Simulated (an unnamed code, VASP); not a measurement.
## Two plane-wave programs on NaH

File INCAR:

```
SYSTEM = NaH
PREC = Accurate
ENCUT = 520
EDIFF = 1E-6
ISMEAR = 0
SIGMA = 0.05
LREAL = .FALSE.
LASPH = .TRUE.
NELM = 80
ALGO = Normal
ISIF = 2
LWAVE = .FALSE.
LCHARG = .FALSE.
GGA = CA
NBANDS = 11
```

File KPOINTS:

```
Automatic mesh
0
G
  12 12 12
  0 0 0
```

File POSCAR:

```
NaH
1.0
    2.9568395492     -0.0706412179     -0.0706412179
   -0.0706412179      2.9568395492     -0.0706412179
   -0.0706412179     -0.0706412179      2.9568395492
Na H
1 1
Direct
    0.0000000000      0.0000000000      0.0000000000
    0.5000000000      0.5000000000      0.5000000000
```

Input for the unnamed code:

```yaml
crystal:
  lattice:
    - [2.9568395492, -0.0706412179, -0.0706412179]
    - [-0.0706412179, 2.9568395492, -0.0706412179]
    - [-0.0706412179, -0.0706412179, 2.9568395492]
  atoms:
    - { symbol: Na, position: [0.0, 0.0, 0.0] }
    - { symbol: H, position: [0.5, 0.5, 0.5] }
basis:
  ecutwfc: 420
kpoints:
  mp_grid: { grid: [12, 12, 12] }
hamiltonian:
  xc: lda
scf:
  occupations: { method: gaussian, width: 0.05 }
output:
  forces: true
  stress: true
  eigenvalues: true
```

Alike in both runs: task single point; functional LDA; k mesh 12 × 12 × 12; occupations gaussian, width 0.05 eV; no spin polarisation.

|  | VASP | unnamed code |
| --- | --- | --- |
| version | VASP 6.6.1 | unnamed code |
| potentials or method | VASP PAW LDA potentials, release 64 (Na_pv, H) | scalar-relativistic, plane waves, PAW |
| plane-wave cutoff (eV) | 520 | 420 |
| valence electrons in the cell | 8 | 10 |

The unnamed code gave:

- gap on the k mesh at the Fermi level (eV): 0.64
- least direct gap on the mesh (eV): 4.16
- pressure (GPa): -1.9
- traceless stress, the component that is largest in VASP (GPa): -0.20

Q: What did VASP give for the same quantities?

A: gap on the k mesh at the Fermi level (eV): 0.64; least direct gap on the mesh (eV): 4.15; pressure (GPa): -2.0; traceless stress, the component that is largest in VASP (GPa): -0.20.

LDA's correlation is that of Perdew and Zunger in VASP and of Perdew and Wang (1992) in the unnamed code. VASP's potentials hold 8 valence electrons a cell and the unnamed code's 10, so a difference there can come from the potentials and not from the codes.

Time and hardware:

|  | unnamed code | VASP |
| --- | --- | --- |
| wall time | 2.5 s | not given |
| run on | 1 thread | 1 core |
| processor | not recorded | Intel Xeon Platinum 8259CL (Skylake/Cascade Lake) |
| launch command | `dft run input.yaml --threads 1 --pin off --max-ram 1228MiB --backend cpu --events-out ev --progress --plain --runs-dir out` | `mpirun -np 1 vasp_std > vasp.out` |

Each time is that of a single run on a host shared with other jobs, which can slow it. A run may also have computed things that aren't shown. The unnamed code was a development build. These times show the scale of the cost.
